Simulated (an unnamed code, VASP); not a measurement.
# BN in VASP and in the unnamed code

```xyz
4
Lattice="2.4487 0.0000 0.0000 -1.2243 2.1206 0.0000 0.0000 0.0000 6.7076" Properties=species:S:1:pos:R:3 pbc="T T T"
B     0.0000    1.4137    1.6769
B     1.2243    0.7069    5.0307
N     0.0000    1.4137    5.0307
N     1.2243    0.7069    1.6769
```

Alike in both runs: task single point; functional LDA; k mesh 12 × 12 × 4; occupations gaussian, width 0.05 eV; no spin polarisation.

|  | VASP | unnamed code |
| --- | --- | --- |
| version | VASP 6.6.1 | unnamed code |
| potentials or method | VASP PAW LDA potentials, release 64 (B, N), cutoff 520 eV | scalar-relativistic, plane waves, PAW |
| valence electrons in the cell | 16 | 16 |

```tsv
	VASP	unnamed code	unnamed code less VASP
gap on the k mesh at the Fermi level (eV)	4.19	4.20	+0.013
least direct gap on the mesh (eV)	4.66	4.67	+0.006
pressure (GPa)	13.0	12.4	-0.61
traceless stress, the component that is largest in VASP (GPa)	-13.96	-13.14	+0.823
```

LDA's correlation is that of Perdew and Zunger in VASP and of Perdew and Wang (1992) in the unnamed code.

How long it took:

- unnamed code: 1.2 s of wall time on 1 thread of an Intel Xeon 6975P-C (Granite Rapids), started by `dft run input.yaml --threads 1 --pin off --max-ram 2048MiB --backend cpu --events-out ev --progress --plain --runs-dir out`.

Each run was timed once on a shared host, so it is rough. A run may also have computed things that aren't shown. The unnamed code was a development build.
